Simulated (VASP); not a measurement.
Crystal: W.

```xyz
1
Lattice="-1.5823 1.5823 1.5823 1.5823 -1.5823 1.5823 1.5823 1.5823 -1.5823" Properties=species:S:1:pos:R:3 pbc="T T T"
W     0.0000    0.0000    0.0000
```

* Program: VASP 6.6.1
* Task: relaxation of cell and atoms
* Functional: PBE
* Potentials or basis: VASP PAW PBE potentials, release 64 (W_sv)
* Cutoff: 500 eV
* k mesh: 9 × 9 × 9
* Occupations: fermi-dirac, width 0.05 eV
* Spin: no spin polarisation

At the start: pressure 6.0 GPa; volume 15.85 Å³/atom.

Where does the relaxation end?

Over 4 steps the energy falls by 5.5 meV/atom and the volume is 16.15 Å³/atom (+1.9 %); space group Im-3m (No. 229, to 0.05 Å).

The path:
```tsv
step	energy change (eV)	largest force (eV/Å)	pressure (GPa)	volume (Å³)
1	0.0000	0.0000	5.99	15.85
2	0.0568	0.0000	-17.19	17.24
3	-0.0055	0.0000	-0.18	16.16
4	-0.0055	0.0000	-0.01	16.15
```

Final structure:
```
CELL_PARAMETERS angstrom
-1.59231 1.59231 1.59231
1.59231 -1.59231 1.59231
1.59231 1.59231 -1.59231
ATOMIC_POSITIONS crystal
W 0.00000 0.00000 0.00000
```

Time and hardware: the PBE cell relaxation behind this took 22 s of wall time on one MPI rank of Intel Xeon 8259CL. Command: `mpirun -np 1 vasp_std > vasp.out`. The host was shared with other jobs.
